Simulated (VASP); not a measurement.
# Mo7S17 (a cell with a defect) in VASP: single point with PBE+D3(BJ)

Aim: the single point of Mo7S17 (a cell with a defect) with PBE+D3(BJ).

Everything below comes from runs of VASP 6.6.1. Logs are shortened: lines on timing, memory, paths and dates and some standing lists are left out, and cuts for length are marked.

## Step 1: The cell of the first run

The cell holds a defect, 24 atoms: a = 6.299 Å, b = 6.299 Å, c = 12.093 Å, α = 90.00°, β = 90.00°, γ = 120.00°.

## Step 2: Single point, PBE+D3(BJ), collinear spin

File INCAR:

```
PREC     = Accurate       # precision mode
ENCUT    = 520            # plane-wave cutoff, eV
EDIFF    = 1E-6           # SCF threshold, eV
ISMEAR   = 0              # smearing method
SIGMA    = 0.01           # smearing width, eV
LREAL    = Auto         
LASPH    = T              # aspherical terms in the spheres
NELM     = 150            # most SCF steps
ALGO     = Normal         # electronic algorithm
ISIF     = 2              # what is computed and relaxed
LWAVE    = F              # write WAVECAR
LCHARG   = F              # write CHGCAR
ISPIN    = 2              # spin polarisation
MAGMOM   = 0.143 0.143 0.143 0.143 0 0 0 0 0 0.143 0.143 0.143 0 0 0 0 0 0 0 0 0 0 0 0 # initial moments
LORBIT   = 11             # projections on sites
LMAXMIX  = 4              # l up to which the mixer works
GGA      = PE             # functional
IVDW     = 12             # dispersion correction
NELECT   = 201.0        
NBANDS   = 122            # bands
KPAR     = 4
```

File KPOINTS:

```
Automatic mesh
0
Gamma
  3 3 2
  0 0 0.5
```

File POSCAR:

```
Mo7S17
1.0
    3.1492766198     -5.4547071124      0.0000000000
   -6.2985532394     -0.0000000001      0.0000000000
    0.0000000000      0.0000000000    -12.0928266346
S Mo
17 7
Direct
    0.3333333333      0.1666666667      0.7500000000
    0.1686450290      0.3313549710      0.6242821747
    0.6627099420      0.3313549710      0.6242821747
    0.1686450290      0.8372900580      0.6242821747
    0.6666666667      0.8333333333      0.6223826169
    0.3333333333      0.1666666667      0.1203540875
    0.8335689061      0.1671378123      0.1198415034
    0.3328621877      0.6664310939      0.1198415034
    0.8335689061      0.6664310939      0.1198415034
    0.1686450290      0.3313549710      0.8757178253
    0.6627099420      0.3313549710      0.8757178253
    0.1686450290      0.8372900580      0.8757178253
    0.6666666667      0.8333333333      0.8776173831
    0.3333333333      0.1666666667      0.3796459125
    0.8335689061      0.1671378123      0.3801584966
    0.3328621877      0.6664310939      0.3801584966
    0.8335689061      0.6664310939      0.3801584966
    0.8345638124      0.1691276249      0.7500000000
    0.3308723751      0.6654361876      0.7500000000
    0.8345638124      0.6654361876      0.7500000000
    0.1665582434      0.3334417566      0.2500000000
    0.6668835132      0.3334417566      0.2500000000
    0.1665582434      0.8331164868      0.2500000000
    0.6666666667      0.8333333333      0.2500000000
```

Potentials or basis: VASP PAW PBE potentials, release 64 (S, Mo_sv).

Launch:

```console
> cat potpaw_PBE.64/S/POTCAR potpaw_PBE.64/Mo_sv/POTCAR > POTCAR
> mpirun -np 4 vasp_std > vasp.out
```

OUTCAR:

```text
PREC = Accurate
   ENCUT = 520
   EDIFF = 1E-6
   ISMEAR = 0
   LREAL = Auto
   LASPH = T
   NELM = 150
   ISIF = 2
   ISPIN = 2
   LORBIT = 11
   GGA = PE
   IVDW = 12
   NELECT = 201.0
 IVDW          = 12

 ion  position               nearest neighbor table
   1  0.333  0.167  0.750-   2 2.35  10 2.35   4 2.35  12 2.35  11 2.35   3 2.35
   2  0.169  0.331  0.624-   1 2.35  19 2.37  18 2.37
   3  0.663  0.331  0.624-   1 2.35  18 2.37  20 2.37
   4  0.169  0.837  0.624-   1 2.35  19 2.37  20 2.37
   5  0.667  0.833  0.622-  20 2.40  18 2.40  19 2.40
   6  0.333  0.167  0.120-  21 2.40  23 2.40  22 2.40
   7  0.834  0.167  0.120-  22 2.40  21 2.40  24 2.41
[... 8 lines left out ...]
  16  0.333  0.666  0.380-  23 2.40  21 2.40  24 2.41
  17  0.834  0.666  0.380-  22 2.40  23 2.40  24 2.41
  18  0.835  0.169  0.750-   3 2.37  11 2.37  10 2.37   2 2.37   5 2.40  13 2.40  20 3.13  19 3.13
                            20 3.17  19 3.17
  19  0.331  0.665  0.750-   4 2.37  12 2.37  10 2.37   2 2.37   5 2.40  13 2.40  18 3.13  20 3.13
                            18 3.17  20 3.17
  20  0.835  0.665  0.750-   3 2.37  11 2.37   4 2.37  12 2.37   5 2.40  13 2.40  18 3.13  19 3.13
                            18 3.17  19 3.17
  21  0.167  0.333  0.250-   6 2.40  14 2.40   8 2.40  16 2.40  15 2.40   7 2.40  23 3.15  22 3.15
                            24 3.15  24 3.15  23 3.15  22 3.15
  22  0.667  0.333  0.250-   6 2.40  14 2.40   7 2.40  15 2.40   9 2.40  17 2.40  23 3.15  21 3.15
                            24 3.15  24 3.15  23 3.15  21 3.15
  23  0.167  0.833  0.250-   6 2.40  14 2.40   8 2.40  16 2.40   9 2.40  17 2.40  21 3.15  22 3.15
                            24 3.15  24 3.15  21 3.15  22 3.15
  24  0.667  0.833  0.250-   9 2.41  17 2.41  15 2.41   7 2.41  16 2.41   8 2.41  22 3.15  23 3.15
                            21 3.15  21 3.15  22 3.15  23 3.15

  LATTYP: Found a hexagonal cell.
 ALAT       =     6.2985532394
 C/A-ratio  =     1.9199371943

  Lattice vectors:

 A1 = (   3.1492766198,  -5.4547071124,   0.0000000000)
 A2 = (  -6.2985532394,  -0.0000000001,   0.0000000000)
 A3 = (   0.0000000000,   0.0000000000, -12.0928266346)

Analysis of symmetry for initial positions (statically):
=====================================================================
 Subroutine PRICEL returns:
 Original cell was already a primitive cell.

 Routine SETGRP: Setting up the symmetry group for a
 hexagonal supercell.

 Subroutine GETGRP returns: Found 12 space group operations
 (whereof  2 operations were pure point group operations)
 out of a pool of 24 trial point group operations.

The static configuration has the point symmetry C_1h.
 The point group associated with its full space group is D_3h.

Analysis of symmetry for dynamics (positions and initial velocities):
=====================================================================
 Subroutine PRICEL returns:
 Original cell was already a primitive cell.

 Routine SETGRP: Setting up the symmetry group for a
 hexagonal supercell.

 Subroutine GETGRP returns: Found 12 space group operations
 (whereof  2 operations were pure point group operations)
 out of a pool of 24 trial point group operations.

The dynamic configuration has the point symmetry C_1h.
 The point group associated with its full space group is D_3h.

Analysis of structural, dynamic, and magnetic symmetry:
=====================================================================
 Subroutine PRICEL returns:
 Original cell was already a primitive cell.

 Routine SETGRP: Setting up the symmetry group for a
 hexagonal supercell.

 Subroutine GETGRP returns: Found 12 space group operations
 (whereof  2 operations were pure point group operations)
 out of a pool of 24 trial point group operations.

The overall configuration has the point symmetry C_1h.
 The point group associated with its full space group is D_3h.

 Subroutine INISYM returns: Found 12 space group operations
 (whereof  2 operations are pure point group operations),
 and found     1 'primitive' translations

----------------------------------------------------------------------------------------

                                     Primitive cell

  volume of cell :     415.4704

  direct lattice vectors                    reciprocal lattice vectors
     3.149276620 -5.454707112  0.000000000     0.000000000 -0.183327900  0.000000000
[... 97 lines left out ...]
   NGXF,Y,Z  is equivalent  to a cutoff of  25.34, 25.34, 24.75 a.u.
 SYSTEM =  unknown system
   PREC   = accura    normal or accurate (medium, high low for compatibility)
   ISTART =      0    job   : 0-new  1-cont  2-samecut
   ICHARG =      2    charge: 1-file 2-atom 10-const
   ISPIN  =      2    spin polarized calculation?
   LNONCOLLINEAR =      F non collinear calculations
   LSORBIT =      F    spin-orbit coupling
   LASPH  =      T    aspherical Exc in radial PAW
   ENCUT  =  520.0 eV  38.22 Ry    6.18 a.u.  11.71 11.71 22.48*2*pi/ulx,y,z
   NELM   =    150;   NELMIN=  2; NELMDL= -5     # of ELM steps
   EDIFF  = 0.1E-05   stopping-criterion for ELM
   LREAL  =      T    real-space projection
   EDIFFG = 0.1E-04   stopping-criterion for IOM
   NSW    =      0    number of steps for IOM
   IBRION =     -1    ionic relax: 0-MD 1-quasi-New 2-CG
   NFREE  =      0    steps in history (QN), initial steepest desc. (CG)
   ISIF   =      2    stress and relaxation
   ISYM   =      2    0-nonsym 1-usesym 2-fastsym
   POTIM  = 0.5000    time-step for ionic-motion
   TEBEG  =    0.0;   TEEND  =   0.0 temperature during run
   PSTRESS=    0.0 pullay stress
   NELECT =     201.0000    total number of electrons
   NUPDOWN=      -1.0000    fix difference up-down
   EMIN   =  10.00;   EMAX   =-10.00  energy-range for DOS
   EFERMI =   0.00;   METHOD = LEGACY
   ISMEAR =     0;   SIGMA  =   0.01  broadening in eV -4-tet -1-fermi 0-gaus
   EFERMI_NEDOS =   21; number of points for ismear=-14 and -15
   IALGO  =     38    algorithm
   IMIX   =      4    mixing-type and parameters
     AMIX     =   0.40;   BMIX     =  1.00
     AMIX_MAG =   1.60;   BMIX_MAG =  1.00
  volume/ion in A,a.u.               =      17.31       116.82
  Fermi-wavevector in a.u.,A,eV,Ry     =   1.285169  2.428617 22.472182  1.651659
  Thomas-Fermi vector in A             =   2.417319
   LORBIT       =     11    0 simple, 1 ext, 2 COOP (PROOUT), +10 PAW based schemes
   GGA     = PE    functional components
   LHFCALC =     F    Hartree Fock is set to
   AEXX    =    0.0000 exact exchange contribution
   IVDW    =    12    specifies the selected vdW correction
   LEPSILON=     F    determine dielectric tensor
   LRPA    =     F    only Hartree local field effects (RPA)
 spin polarized calculation
 Gauss-broadening in eV      SIGMA  =   0.01
  energy-cutoff  :      520.00
  volume of cell :      415.47
 maximum number of plane-waves:     11190
 NGX is ok and might be reduce to    48

 number of electron     201.0000010 magnetization       0.1110397

 Free energy of the ion-electron system (eV)
  ---------------------------------------------------
  ext. energy  EPLUGINS =         0.00000000
  ---------------------------------------------------
  free energy    TOTEN  =      -152.38735331 eV

  energy without entropy =     -152.38617027  energy(sigma->0) =     -152.38676179

 E-fermi :   8.3492     XC(G=0): -10.9568

 val. band max:        8.2072390038   @ k =   0.3333   0.3333   0.2500
 cond. band min:       8.3560372502   @ k =   0.3333   0.0000   0.2500
 fundamental gap:      0.1487982464
 Fermi energy:         8.3491846140

 spin component 1

 k-point     1 :       0.0000    0.0000    0.2500
  band No.  band energies     occupation
      1     -54.1473      1.00000
      2     -54.1064      1.00000
      3     -54.1064      1.00000
      4     -54.0977      1.00000
      5     -53.0685      1.00000
      6     -53.0352      1.00000
[... 334 lines left out ...]
    111       9.3478      0.00000
    112       9.4306      0.00000
 Fermi energy:         8.3491846140

 spin component 2

 k-point     1 :       0.0000    0.0000    0.2500
  band No.  band energies     occupation
      1     -54.1460      1.00000
      2     -54.1051      1.00000
      3     -54.1051      1.00000
      4     -54.0963      1.00000
      5     -53.0565      1.00000
      6     -53.0232      1.00000
[... 334 lines left out ...]
    111       9.3499      0.00000
    112       9.4322      0.00000
 [bands above 112 left out]

------------------------ aborting loop because EDIFF is reached ----------------------------------------

 Edisp (eV)  -10.23698

 E8    (eV) :    -4.0800

  FORCE on cell =-STRESS in cart. coord.  units (eV):
  Direction    XX          YY          ZZ          XY          YZ          ZX
  --------------------------------------------------------------------------------------
  -------------------------------------------------------------------------------------
  Total      22.15265    22.15265     9.79862    -0.00000     0.00000    -0.00000
  in kB      85.42720    85.42720    37.78639    -0.00000     0.00000    -0.00000
  external pressure =       69.55 kB  Pullay stress =        0.00 kB

 VOLUME and BASIS-vectors are now :
 -----------------------------------------------------------------------------
  energy-cutoff  :      520.00
  volume of cell :      415.47
      direct lattice vectors                 reciprocal lattice vectors
     3.149276620 -5.454707112  0.000000000     0.000000000 -0.183327900  0.000000000
    -6.298553239 -0.000000000  0.000000000    -0.158766619 -0.091663950  0.000000000
     0.000000000  0.000000000-12.092826635     0.000000000  0.000000000 -0.082693652

 POSITION                                       TOTAL-FORCE (eV/Angst)
 -----------------------------------------------------------------------------------
     -0.00000     -1.81824     -9.06962        -0.000000      0.000000     -0.000000
     -1.55595     -0.91991     -7.54934        -0.006804      0.003928     -0.006927
      0.00000     -3.61489     -7.54934         0.000000     -0.007856     -0.006927
     -4.74261     -0.91991     -7.54934         0.006804      0.003928     -0.006927
     -3.14928     -3.63647     -7.52637        -0.000000      0.000000      0.003851
     -0.00000     -1.81824     -1.45542        -0.000000      0.000000     -0.016319
[... 16 lines left out ...]
     -4.72289     -0.90853     -3.02321         0.000544      0.000314     -0.000000
     -3.14928     -3.63647     -3.02321        -0.000000      0.000000     -0.000000
 -----------------------------------------------------------------------------------
    total drift:                                0.000005     -0.000003     -0.000000

  FREE ENERGIE OF THE ION-ELECTRON SYSTEM (eV)
  ---------------------------------------------------
  free  energy   TOTEN  =      -162.6243372133 eV

  energy  without entropy=     -162.6231541794  energy(sigma->0) =     -162.62374570

 total charge

# of ion       s       p       d       tot
------------------------------------------
    1        1.469   1.950   0.000   3.419
    2        1.371   2.343   0.000   3.714
    3        1.371   2.343   0.000   3.714
    4        1.371   2.343   0.000   3.714
    5        1.360   2.365   0.000   3.725
    6        1.371   2.345   0.000   3.716
[... 16 lines left out ...]
   23        2.294   6.225   3.987  12.506
   24        2.292   6.222   3.985  12.499
--------------------------------------------------
tot         39.458  83.071  28.057 150.586

 magnetization (x)

# of ion       s       p       d       tot
------------------------------------------
    1        0.001  -0.000   0.000   0.000
    2        0.000   0.002   0.000   0.002
    3        0.000   0.002   0.000   0.002
    4        0.000   0.002   0.000   0.002
    5        0.000  -0.000   0.000  -0.000
    6        0.000   0.000   0.000   0.000
[... 16 lines left out ...]
   23        0.000   0.000   0.002   0.002
   24        0.000   0.000   0.002   0.002
--------------------------------------------------
tot          0.003   0.015   0.060   0.078
```

It took 7.8 min on 4 MPI ranks of Intel Xeon Platinum 8375C at 2.90GHz (Ice Lake), shared host; peak memory 0.76 GiB.

What came out:

| Item | Value |
| --- | --- |
| Free energy | -162.6243 eV |
| Largest force | 0.018 eV/Å |
| Net moment | 0.11 μB per cell |
| Valence electrons inside the program's atomic spheres | S 3.42, 3.71, 3.73, 3.72 (each value once); Mo 12.57, 12.51, 12.50 (each value once) |
| Dispersion energy per atom | -0.427 eV |

Forces on the atoms (eV/Å):
```
S    0.000  0.000  0.000
S   -0.007  0.004 -0.007
S    0.000 -0.008 -0.007
S    0.007  0.004 -0.007
S    0.000  0.000  0.004
S    0.000  0.000 -0.016
S    0.001  0.001 -0.017
S    0.000 -0.002 -0.017
S   -0.001  0.001 -0.017
S   -0.007  0.004  0.007
S    0.000 -0.008  0.007
S    0.007  0.004  0.007
S    0.000  0.000 -0.004
S    0.000  0.000  0.016
S    0.001  0.001  0.017
S    0.000 -0.002  0.017
S   -0.001  0.001  0.017
Mo  -0.005 -0.003  0.000
Mo   0.000  0.006  0.000
Mo   0.005 -0.003  0.000
Mo  -0.001  0.000  0.000
Mo   0.000 -0.001  0.000
Mo   0.001  0.000  0.000
Mo   0.000  0.000  0.000
```

Caveat: the k points lie up to 0.38 Å⁻¹ apart; the cell carries a net charge on a neutralising background, which shifts energy and pressure; the cell is charged against a uniform background, so pressure and absolute levels hang on convention.
